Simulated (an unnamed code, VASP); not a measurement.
**NaI4: VASP beside the unnamed code**

```xyz
5
Lattice="4.7683 0.0000 0.0000 0.0000 4.7683 0.0000 0.0000 0.0000 8.7004" Properties=species:S:1:pos:R:3 pbc="T T T"
Na    2.3841    2.3841    0.0000
I     0.0000    2.3841    6.4467
I     2.3841    0.0000    6.4467
I     0.0000    2.3841    2.2537
I     2.3841    0.0000    2.2537
```

Alike in both runs: task single point; functional PBE; dispersion D3(BJ); k mesh 8 × 8 × 6; occupations gaussian, width 0.1 eV; no spin polarisation.

|  | VASP | unnamed code |
| --- | --- | --- |
| version | VASP 6.6.1 | unnamed code |
| potentials or method | VASP PAW PBE potentials, release 64 (Na_pv, I) | scalar-relativistic, plane waves, PAW |
| plane-wave cutoff (eV) | 520 | 420 |
| valence electrons in the cell | 35 | 77 |

```csv
,VASP,unnamed code,unnamed code less VASP
gap on the k mesh at the Fermi level (eV),none,none,-
pressure (GPa),0.0,0.0,+0.01
```

A gap of «none» marks a metal or a gap that the smearing closes. VASP's potentials hold 35 valence electrons a cell and the unnamed code's 77, so a difference there can come from the potentials and not from the codes.

Neither program's run includes spin-orbit coupling.

Cost of the runs:

|  | VASP | unnamed code |
| --- | --- | --- |
| wall time | not given | 217 s |
| run on | 1 core | 1 thread |
| processor | Intel Xeon 8259CL | Arm Neoverse N1 |
| launch command | `mpirun -np 1 vasp_std > vasp.out` | `dft run input.yaml --threads 1 --pin off --max-ram 2048MiB --backend cpu --events-out ev --progress --plain --runs-dir out` |

Each run was timed once on a host shared with other jobs, which can slow it. A run may also have computed things that aren't shown. The unnamed code was a development build.
